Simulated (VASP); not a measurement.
# GaN (F-43m) in VASP: a series of runs, part 2 of 2

VASP 6.6.1. Earlier steps stand in the parts before.

## Step 4: Dielectric tensor, PBEsol

Input file INCAR:

```
PREC = Accurate
ENCUT = 520
EDIFF = 1E-8
ISMEAR = 0
SIGMA = 0.01
LREAL = F
LASPH = T
NELM = 80
ALGO = Normal
ISIF = 2
LWAVE = F
LCHARG = F
GGA = PS
LEPSILON = T
```

Input file KPOINTS:

```
Automatic mesh
0
Gamma
  10 10 10
```

Input file POSCAR:

```
GaN
1.0
    0.0000000000      2.2535006075      2.2535006075
    2.2535006075      0.0000000000      2.2535006075
    2.2535006075      2.2535006075      0.0000000000
Ga N
1 1
Direct
    0.0000000000      0.0000000000      0.0000000000
    0.2500000000      0.2500000000      0.2500000000
```

Potentials or basis: VASP PAW PBE potentials, release 64 (Ga_d, N).

Run with:

```console
$ cat potpaw_PBE.64/Ga_d/POTCAR potpaw_PBE.64/N/POTCAR > POTCAR
$ mpirun -np 1 vasp_std > vasp.out
```

OUTCAR:

```text
PREC = Accurate
   ENCUT = 520
   EDIFF = 1E-8
   ISMEAR = 0
   LREAL = F
   LASPH = T
   NELM = 80
   ISIF = 2
   GGA = PS
   LEPSILON = T

 ion  position               nearest neighbor table
   1  0.000  0.000  0.000-   2 1.95   2 1.95   2 1.95   2 1.95
   2  0.250  0.250  0.250-   1 1.95   1 1.95   1 1.95   1 1.95

  LATTYP: Found a face centered cubic cell.
 ALAT       =     4.5070012150

  Lattice vectors:

 A1 = (   0.0000000000,   2.2535006075,   2.2535006075)
 A2 = (   2.2535006075,   0.0000000000,   2.2535006075)
 A3 = (   2.2535006075,   2.2535006075,   0.0000000000)

Analysis of symmetry for initial positions (statically):
=====================================================================
 Subroutine PRICEL returns:
 Original cell was already a primitive cell.

 Routine SETGRP: Setting up the symmetry group for a
 face centered cubic supercell.

 Subroutine GETGRP returns: Found 24 space group operations
 (whereof 24 operations were pure point group operations)
 out of a pool of 48 trial point group operations.

The static configuration has the point symmetry T_d .

Analysis of symmetry for dynamics (positions and initial velocities):
=====================================================================
 Subroutine PRICEL returns:
 Original cell was already a primitive cell.

 Routine SETGRP: Setting up the symmetry group for a
 face centered cubic supercell.

 Subroutine GETGRP returns: Found 24 space group operations
 (whereof 24 operations were pure point group operations)
 out of a pool of 48 trial point group operations.

The dynamic configuration has the point symmetry T_d .

 Subroutine INISYM returns: Found 24 space group operations
 (whereof 24 operations are pure point group operations),
 and found     1 'primitive' translations

----------------------------------------------------------------------------------------

                                     Primitive cell

  volume of cell :      22.8877

  direct lattice vectors                    reciprocal lattice vectors
     0.000000000  2.253500607  2.253500607    -0.221877020  0.221877020  0.221877020
     2.253500607  0.000000000  2.253500607     0.221877020 -0.221877020  0.221877020
     2.253500607  2.253500607  0.000000000     0.221877020  0.221877020 -0.221877020

  length of vectors
     3.186931122  3.186931122  3.186931122     0.384302272  0.384302272  0.384302272

  position of ions in fractional coordinates (direct lattice)
     0.000000000  0.000000000  0.000000000
     0.250000000  0.250000000  0.250000000

  ion indices of the primitive-cell ions
   primitive index   ion index
                 1           1
                 2           2

[... 492 lines left out ...]
      3      -8.0265      2.00000
      4      -8.0257      2.00000
      5      -7.8672      2.00000
      6      -7.0134      2.00000
      7       0.0959      2.00000
      8       2.6440      2.00000
      9       2.9736      2.00000
     10       9.4954      0.00000
     11      12.2256      0.00000
     12      15.8157      0.00000
     13      17.9220      0.00000

 [... further k-points ...]

  FORCE on cell =-STRESS in cart. coord.  units (eV):
  Direction    XX          YY          ZZ          XY          YZ          ZX
  --------------------------------------------------------------------------------------
  -------------------------------------------------------------------------------------
  Total       -0.1879812     -0.1879812     -0.1879812      0.0000000     -0.0000000      0.0000000
  in kB      -13.1589699    -13.1589699    -13.1589699      0.0000000     -0.0000000      0.0000000
  external PRESSURE =     -13.1589699 kB  Pullay stress =       0.0000000 kB

 VOLUME and BASIS-vectors are now :
 -----------------------------------------------------------------------------
  energy-cutoff  :      520.00
  volume of cell :       22.89
      direct lattice vectors                 reciprocal lattice vectors
     0.000000000  2.253500607  2.253500607    -0.221877020  0.221877020  0.221877020
     2.253500607  0.000000000  2.253500607     0.221877020 -0.221877020  0.221877020
     2.253500607  2.253500607  0.000000000     0.221877020  0.221877020 -0.221877020

 POSITION                                       TOTAL-FORCE (eV/Angst)
 -----------------------------------------------------------------------------------
      0.00000      0.00000      0.00000        -0.000000     -0.000000     -0.000000
      1.12675      1.12675      1.12675         0.000000      0.000000      0.000000
 -----------------------------------------------------------------------------------
    total drift:                                0.000001      0.000001      0.000001

  FREE ENERGIE OF THE ION-ELECTRON SYSTEM (eV)
  ---------------------------------------------------
  free  energy   TOTEN  =       -13.1219586071 eV

  energy  without entropy=      -13.1219586071  energy(sigma->0) =      -13.12195861

 HEAD OF MICROSCOPIC STATIC DIELECTRIC TENSOR (INDEPENDENT PARTICLE, excluding Hartree and local field effects)
 ------------------------------------------------------
           6.265073     0.000000    -0.000000
          -0.000000     6.265073     0.000000
           0.000000    -0.000000     6.265073
 ------------------------------------------------------

 Free energy of the ion-electron system (eV)
  ---------------------------------------------------
  ---------------------------------------------------
  free energy    TOTEN  =        -0.34320442 eV

  energy without entropy =       -0.34320442

------------------------ aborting loop because EDIFF is reached ----------------------------------------

--------------------------------------- Ionic step        2  -------------------------------------------

------------------------ aborting loop because EDIFF is reached ----------------------------------------

--------------------------------------- Ionic step        3  -------------------------------------------

 Free energy of the ion-electron system (eV)
  ---------------------------------------------------
  ---------------------------------------------------
  free energy    TOTEN  =        -0.34320438 eV

  energy without entropy =       -0.34320438

------------------------ aborting loop because EDIFF is reached ----------------------------------------

 PIEZOELECTRIC TENSOR FIELD DIRECTION 3  (e Angst)
 -----------------------------------------------------------------------------
    -0.00102 -1.45335  0.00000           ( -0.00000 -0.10024  0.00000)
    -1.45335 -0.00102  0.00000           ( -0.10024 -0.00000  0.00000)
     0.00000  0.00000  0.00096           (  0.00000  0.00000 -0.00000)

 PIEZOELECTRIC TENSOR FIELD DIRECTION 3  (C/m^2)
 -----------------------------------------------------------------------------
    -0.00071 -1.01737  0.00000
    -1.01737 -0.00071  0.00000
     0.00000  0.00000  0.00067

 MACROSCOPIC STATIC DIELECTRIC TENSOR (including local field effects in DFT)
 ------------------------------------------------------
           6.082825     0.000000    -0.000000
           0.000000     6.082825     0.000000
           0.000000     0.000000     6.082825
 ------------------------------------------------------

 PIEZOELECTRIC TENSOR (including local field effects)  for field in x, y, z        (e  Angst)
          XX          YY          ZZ          XY          YZ          ZX
  --------------------------------------------------------------------------------
  x     0.00000    -0.00000    -0.00000     0.00000    -1.45469     0.00000
  y    -0.00000     0.00000     0.00000     0.00000     0.00000    -1.45469
  z    -0.00000    -0.00000     0.00000    -1.45469     0.00000     0.00000

 PIEZOELECTRIC TENSOR (including local field effects)  for field in x, y, z        (C/m^2)
          XX          YY          ZZ          XY          YZ          ZX
  --------------------------------------------------------------------------------
  x     0.00000    -0.00000    -0.00000     0.00000    -1.01830     0.00000
  y    -0.00000     0.00000     0.00000     0.00000     0.00000    -1.01830
  z    -0.00000    -0.00000     0.00000    -1.01830     0.00000     0.00000

 BORN EFFECTIVE CHARGES (including local field effects) (in |e|, cummulative output)
 ---------------------------------------------------------------------------------
 ion    1
    1     2.65524     0.00000     0.00000
    2    -0.00000     2.65524    -0.00000
    3    -0.00000     0.00000     2.65524
 ion    2
    1    -2.65524     0.00000     0.00000
    2     0.00000    -2.65524     0.00000
    3     0.00000    -0.00000    -2.65524
```

OSZICAR:

```text
N       E                     dE             d eps       ncg     rms          rms(c)
DAV:   1     0.813841716590E+02    0.81384E+02   -0.10060E+04  1342   0.247E+03
DAV:   2    -0.853099000498E+01   -0.89915E+02   -0.85298E+02  1387   0.346E+02
DAV:   3    -0.148297779402E+02   -0.62988E+01   -0.62579E+01  1417   0.847E+01
DAV:   4    -0.149268000160E+02   -0.97022E-01   -0.96966E-01  1439   0.112E+01
[... 12 lines left out ...]
RMM:   8    -0.343203891503E+00    0.11680E-04   -0.16607E-06  9163   0.474E-03    0.431E-04
RMM:   9    -0.343208434894E+00   -0.45434E-05   -0.59629E-07  9053   0.123E-03    0.147E-04
RMM:  10    -0.343204552542E+00    0.38824E-05   -0.21856E-07  9117   0.470E-04    0.275E-05
RMM:  11    -0.343204137245E+00    0.41530E-06   -0.67592E-08  7002   0.153E-04    0.135E-05
RMM:  12    -0.343204382384E+00   -0.24514E-06   -0.40363E-08  4216   0.793E-05    0.251E-06
```

stdout:

```text
POSCAR found type information on POSCAR GaN
 POSCAR found :  2 types and       2 ions
 scaLAPACK will be used
 -----------------------------------------------------------------------------
|                                                                             |
|                                                                             |
|     You enforced a specific xc type in the INCAR file but a different       |
[... 106 lines left out ...]
  Direction:   1
 dielectric tensor                  component  1 :     6.083     1.093     0.563
 Linear response to external field, progress :
  Direction:   2
 dielectric tensor                  component  2 :     0.966     6.083     0.523
 Linear response to external field, progress :
  Direction:   3
 dielectric tensor                  component  3 :     0.770     0.887     6.083
 Born effective charges drift removed
```

It took 2.3 min on 1 thread of Intel Xeon Platinum 8488C (Sapphire Rapids), shared host; peak memory 0.25 GiB.

What came out:

* Band gap on the k mesh: 1.68 eV, direct
* Electronic dielectric tensor (diagonal): 6.08
* Born charges (mean of the diagonal): Ga +2.66; N -2.66 e

Electronic dielectric tensor:
```
6.08 0.00 0.00
0.00 6.08 0.00
0.00 0.00 6.08
```

Born effective charge tensors (e):
atom 1, Ga
```
2.66 0.00 0.00
0.00 2.66 0.00
0.00 0.00 2.66
```
atom 2, N
```
-2.66  0.00  0.00
 0.00 -2.66  0.00
 0.00  0.00 -2.66
```

Caveat: the PAW data sets were made with another functional, which shifts forces and pressure a little.

## Step 5: Elastic constants, LDA

Input file INCAR:

```
SYSTEM = GaN
ALGO = Normal
EDIFF = 1E-8
ENCUT = 600
IBRION = 6
ISIF = 3
ISMEAR = 0
LASPH = .True.
LCHARG = .True.
LREAL = .False.
LWAVE = .False.
NBANDS = 16
NELM = 80
NFREE = 2
NSW = 1
POTIM = 0.015
PREC = Accurate
SIGMA = 0.01
```

Input file KPOINTS:

```
k-points
0
Gamma
  7 7 7
  0 0 0
```

POSCAR is that of step 4.

Potentials or basis: VASP PAW LDA potentials, release 64 (Ga_d, N).

Run with:

```console
$ cat potpaw_LDA.64/Ga_d/POTCAR potpaw_LDA.64/N/POTCAR > POTCAR
$ mpirun -np 1 vasp_std > vasp.out
```

Wall time 3.7 min (1 thread of Intel Xeon Platinum 8488C (Sapphire Rapids), shared host); peak memory 0.21 GiB.

The run converged. Its results:

```
Elastic constants C11, C12, C44                         : 263, 132, 155 GPa
Voigt bulk modulus                                      : 176 GPa
Highest phonon frequency at Γ, LO-TO splitting left out : 529 cm⁻¹
```

Phonon frequencies in cm⁻¹ (negative: imaginary):
```
              q point        frequencies
(0.000, 0.000, 0.000)  0 0 0 529 529 529
```

Elastic tensor in Voigt notation (GPa, in the Cartesian axes of the cell as first typed):
```
263 132 132   0   0   0
132 263 132   0   0   0
132 132 263   0   0   0
  0   0   0 155   0   0
  0   0   0   0 155   0
  0   0   0   0   0 155
```

Clamped-ion elastic tensor (GPa):
```
263 132 132   0   0   0
132 263 132   0   0   0
132 132 263   0   0   0
  0   0   0 188   0   0
  0   0   0   0 188   0
  0   0   0   0   0 188
```

Note on the elastic constants: the cell is under a tension of 5.6 GPa (a pressure of −5.6 GPa), the mean of the first three numbers on the first "in kB" line of OUTCAR. That line isn't among those quoted here. With IBRION = 6, VASP's tables follow a convention in which the nine constants of the upper-left block (C11, C12, …, C33) lack the cell's pressure, while stability, moduli and sound speeds follow from the slopes of stress against strain, which include it. So 5.6 GPa was taken from those nine, and the others, such as C44, are unchanged. That makes C11 263 GPa in place of 269, and the Voigt bulk modulus 176 GPa in place of 182.

Caveat: the cell is under stress, which shifts elastic constants.

## Step 6: Vibrations by perturbation theory, PBEsol

Input file INCAR:

```
SYSTEM = GaN
PREC     = Accurate       ! precision mode
ENCUT    = 520            ! plane-wave cutoff, eV
EDIFF    = 1E-8           ! SCF threshold, eV
ISMEAR   = 0              ! smearing method
SIGMA    = 0.01           ! smearing width, eV
LREAL    = .FALSE.        ! projectors in reciprocal space
LASPH    = .TRUE.         ! aspherical terms in the spheres
NELM     = 80             ! most SCF steps
ALGO     = Normal         ! electronic algorithm
ISIF     = 2              ! what is computed and relaxed
LWAVE    = .FALSE.        ! write WAVECAR
LCHARG   = .FALSE.        ! write CHGCAR
GGA      = PS             ! functional
IBRION   = 8              ! ionic algorithm
NSW      = 1              ! ionic steps
LEPSILON = .TRUE.         ! dielectric tensor by DFPT
```

Input file KPOINTS:

```
Automatic mesh
0
G
  7 7 7
  0 0 0
```

POSCAR is that of step 5.

Potentials or basis: VASP PAW PBE potentials, release 64 (Ga_d, N).

Run with:

```console
$ cat potpaw_PBE.64/Ga_d/POTCAR potpaw_PBE.64/N/POTCAR > POTCAR
$ mpirun -np 1 vasp_std > vasp.out
```

OUTCAR:

```text
SYSTEM = GaN
   PREC = Accurate
   ENCUT = 520
   EDIFF = 1E-8
   ISMEAR = 0
   LREAL = .FALSE.
   LASPH = .TRUE.
   NELM = 80
   ISIF = 2
   GGA = PS
   IBRION = 8
   NSW = 1
   LEPSILON = .TRUE.

 ion  position               nearest neighbor table
   1  0.000  0.000  0.000-   2 1.95   2 1.95   2 1.95   2 1.95
   2  0.250  0.250  0.250-   1 1.95   1 1.95   1 1.95   1 1.95

  LATTYP: Found a face centered cubic cell.
[... 642 lines left out ...]
      1.126750  1.126750  1.126750    -0.912459    0.000000   -0.000000
[... 21 lines left out ...]
   6 f/i=    0.004049 THz     0.025440 2PiTHz    0.135058 cm-1     0.016745 meV
             X         Y         Z           dx          dy          dz
      0.000000  0.000000  0.000000    -0.534263    0.732702   -0.101454
      1.126750  1.126750  1.126750    -0.239576    0.328561   -0.045495

--------------------------------------------------------------------------------------------------------

 MACROSCOPIC STATIC DIELECTRIC TENSOR IONIC CONTRIBUTION
 ------------------------------------------------------
           4.714763    -0.000000     0.000000
          -0.000000     4.714763    -0.000000
           0.000000    -0.000000     4.714763
 ------------------------------------------------------

 ELASTIC MODULI CONTR FROM IONIC RELAXATION (kBar)
 Direction    XX          YY          ZZ          XY          YZ          ZX
 --------------------------------------------------------------------------------
 XX          -0.0000     -0.0000     -0.0000      0.0000     -0.0000      0.0000
 YY          -0.0000     -0.0000      0.0000      0.0000     -0.0000      0.0000
 ZZ          -0.0000      0.0000     -0.0000     -0.0000      0.0000      0.0000
 XY           0.0000      0.0000     -0.0000   -337.7999     -0.0000      0.0000
 YZ          -0.0000     -0.0000      0.0000     -0.0000   -337.7999      0.0000
 ZX           0.0000      0.0000      0.0000      0.0000      0.0000   -337.7999
 --------------------------------------------------------------------------------

 PIEZOELECTRIC TENSOR IONIC CONTR  for field in x, y, z        (C/m^2)
          XX          YY          ZZ          XY          YZ          ZX
  --------------------------------------------------------------------------------
  x     0.00000     0.00000    -0.00000     0.00000     1.18750    -0.00000
  y    -0.00000    -0.00000    -0.00000    -0.00000    -0.00000     1.18750
  z    -0.00000    -0.00000     0.00000     1.18750     0.00000    -0.00000
```

stdout:

```text
POSCAR found type information on POSCAR GaN
 POSCAR found :  2 types and       2 ions
 scaLAPACK will be used
 -----------------------------------------------------------------------------
|                                                                             |
|                                                                             |
[... 81 lines left out ...]
 first order change of Fermi-energy   0.46460E+00
 force on displaced ion       1 direction 1 : -11.987  -0.000  -0.000
 Born effective charge ion    1 direction 1 :   2.648   0.000   0.000
 Linear response progress:
 first order change of Fermi-energy  -0.46421E+00
 force on displaced ion       2 direction 1 : -11.970  -0.000  -0.000
 Born effective charge ion    2 direction 1 :  -2.698   0.000   0.000
 Born effective charges drift removed
 Linear response finished
```

Run time: 2 min. Hardware: 1 thread of Intel Xeon Platinum 8488C (Sapphire Rapids), shared host; peak memory 0.18 GiB.

Results:

```
Electronic dielectric tensor (diagonal)                 : 6.53
Born charges (mean of the diagonal)                     : Ga +2.67; N -2.67 e
Highest phonon frequency at Γ, LO-TO splitting left out : 528 cm⁻¹
```

Phonon frequencies in cm⁻¹ (negative: imaginary):
| q point | frequencies |
| --- | --- |
| (0.000, 0.000, 0.000) | 0 0 0 528 528 528 |

Electronic dielectric tensor:
```
6.53 0.00 0.00
0.00 6.53 0.00
0.00 0.00 6.53
```

Born effective charge tensors (e):
atom 1, Ga
```
2.67 0.00 0.00
0.00 2.67 0.00
0.00 0.00 2.67
```
atom 2, N
```
-2.67  0.00  0.00
 0.00 -2.67  0.00
 0.00  0.00 -2.67
```

Caveat: the cell wasn't relaxed at this level first, which shifts response properties; the PAW data sets were made with another functional, which shifts forces and pressure a little.

## Step 7: Elastic constants, PBEsol

Input file INCAR:

```
PREC = Accurate ; ENCUT = 600
EDIFF = 1E-8 ; ISMEAR = 0
SIGMA = 0.01 ; LREAL = False
LASPH = True ; NELM = 60
ALGO = Normal ; ISIF = 3
LWAVE = False ; LCHARG = True
GGA = PS ; IBRION = 6
NFREE = 2 ; POTIM = 0.015
NSW = 1
```

Input file KPOINTS:

```
Automatic mesh
0
Gamma
  7 7 7
```

POSCAR is that of step 6.

Run with:

```console
$ cat potpaw_PBE.64/Ga_d/POTCAR potpaw_PBE.64/N/POTCAR > POTCAR
$ mpirun -np 1 vasp_std > vasp.out
```

Wall time 5.2 min (1 thread of Intel Xeon Platinum 8488C (Sapphire Rapids), shared host); peak memory 0.21 GiB.

The run converged. Its results:

```yaml
Elastic_constants_C11_C12_C44: 264, 140, 152 GPa
Voigt_bulk_modulus: 181 GPa
Highest_phonon_frequency_at_Γ_LO-TO_splitting_left_out: 528 cm⁻¹
```

Phonon frequencies in cm⁻¹ (negative: imaginary):
| q point | frequencies |
| --- | --- |
| (0.000, 0.000, 0.000) | 0 0 0 528 528 528 |

Elastic tensor in Voigt notation (GPa, in the Cartesian axes of the cell as first typed):
```
264 140 140   0   0   0
140 264 140   0   0   0
140 140 264   0   0   0
  0   0   0 152   0   0
  0   0   0   0 152   0
  0   0   0   0   0 152
```

Clamped-ion elastic tensor (GPa):
```
264 140 140   0   0   0
140 264 140   0   0   0
140 140 264   0   0   0
  0   0   0 188   0   0
  0   0   0   0 188   0
  0   0   0   0   0 188
```

Note on the elastic constants: here the cell is under a tension of 1.5 GPa (a pressure of −1.5 GPa), so 1.5 GPa was taken from the nine constants of the upper-left block (C11, C12, …, C33). That makes C11 264 GPa in place of 265, and the Voigt bulk modulus 181 GPa in place of 183.

Caveat: the cell is under stress, which shifts elastic constants; the PAW data sets were made with another functional, which shifts forces and pressure a little.
